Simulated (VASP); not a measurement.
# AlCo: relaxation of cell and atoms with PBE

Crystal: AlCo.

```xyz
2
Lattice="2.8194 0.0000 0.0000 0.0000 2.8194 0.0000 0.0000 0.0000 2.8194" Properties=species:S:1:pos:R:3 pbc="T T T"
Al    0.0000    0.0000    0.0000
Co    1.4097    1.4097    1.4097
```

| Property | Result |
| --- | --- |
| Program | VASP 6.6.1 |
| Task | relaxation of cell and atoms |
| Functional | PBE |
| Potentials or basis | VASP PAW PBE potentials, release 64 (Al, Co) |
| Cutoff | 600 eV |
| k mesh | 6 × 6 × 6 |
| Occupations | gaussian, width 0.1 eV |
| Spin | no spin polarisation |
| Dipole correction | no |
| Further INCAR settings | ALGO = Normal; EDIFF = 1e-07; IBRION = 2; EDIFFG = -0.04; NSW = 90; ISIF = 3 |

| Quantity | Value |
| --- | --- |
| Relaxed volume | 11.61 Å³/atom |
| Relaxed cell | a = 2.853 Å, b = 2.853 Å, c = 2.853 Å, α = 90.00°, β = 90.00°, γ = 90.00° |
| Space group after relaxing (to 0.1 Å) | Pm-3m (No. 221) |
| Energy gained by relaxing | 8.3 meV/atom |
| Ionic steps | 3 |
| Pressure after relaxing | 0.0 GPa |
| Band gap on the k mesh | zero (bands 6 and 7 overlap by 2.60 eV) |

The path:
| step | energy change (eV) | largest force (eV/Å) | pressure (GPa) | volume (Å³) |
| --- | --- | --- | --- | --- |
| 1 | 0.0000 | 0.0000 | 6.82 | 22.41 |
| 2 | -0.0028 | 0.0000 | -5.48 | 23.99 |
| 3 | -0.0165 | 0.0000 | -0.01 | 23.22 |

Final structure:
```cif
data_structure
_symmetry_space_group_name_H-M 'P 1'
_symmetry_Int_Tables_number 1
_cell_length_a 2.8529
_cell_length_b 2.8529
_cell_length_c 2.8529
_cell_angle_alpha 90.000
_cell_angle_beta 90.000
_cell_angle_gamma 90.000
_cell_volume 23.22
loop_
_atom_site_label
_atom_site_type_symbol
_atom_site_fract_x
_atom_site_fract_y
_atom_site_fract_z
_atom_site_occupancy
Al1 Al 0.00000 0.00000 0.00000 1
Co1 Co 0.50000 0.50000 0.50000 1
```

Levels at points of the mesh, in eV from the Fermi level:
```
           k point  band 4  band 5  band 6  band 7  band 8  band 9
(0.00, 0.00, 0.00)   -0.88   -0.88   -0.88    5.89    5.89    5.89
(0.50, 0.00, 0.00)   -1.75   -1.75   -0.77    0.13    8.33   10.53
(0.50, 0.50, 0.00)   -2.74   -1.54   -1.54   -0.28    2.36    3.38
(0.50, 0.50, 0.50)   -0.24   -0.24    2.32    2.32    2.32    4.02
```

Run time: 16 s on 1 thread of Intel Xeon 8481C (shared host), peak memory 0.14 GiB.

Caveat: the k points lie up to 0.37 Å⁻¹ apart in the final cell, too coarse for converged energies and pressures of a metal; the run has no spin polarisation. Spin polarisation is off, so any magnetic state and its effect on volume and gap are missing.
